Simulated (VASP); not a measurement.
A run of VASP 6.6.1:

The input INCAR:

```
SYSTEM = Li2O
PREC = Accurate
ENCUT = 520
EDIFF = 1E-7
ISMEAR = 0
SIGMA = 0.02
LREAL = .FALSE.
LASPH = .TRUE.
NELM = 100
ALGO = Normal
ISIF = 2
LWAVE = .FALSE.
LCHARG = .FALSE.
GGA = PS
NBANDS = 13
```

KPOINTS

```
regular mesh
0
G
  8 8 8
  0 0 0
```

File POSCAR:

```
Li2O
1.0
    0.0000000000      2.2483444400      2.2483444400
    2.2945344400     -0.0461900000      2.2945344400
    2.2483444400      2.2483444400      0.0000000000
Li O
2 1
Direct
    0.2531237887      0.2406286338      0.2531237887
    0.7447268523      0.7658194430      0.7447268523
    0.0021493589     -0.0064480767      0.0021493589
```

Potentials or basis: VASP PAW PBE potentials, release 64 (Li_sv, O).

The run is started by

```sh
$ cat potpaw_PBE.64/Li_sv/POTCAR potpaw_PBE.64/O/POTCAR > POTCAR
$ mpirun -np 1 vasp_std > vasp.out
```

Hardware: 1 thread of Intel Xeon 6975P-C, with other jobs on the host.

Question: Estimate the wall time of this run.

Answer: Wall time 8 s on 1 thread of Intel Xeon 6975P-C, on a shared host, peak memory 0.14 GiB. Counts: scf iterations 15, k points 65.
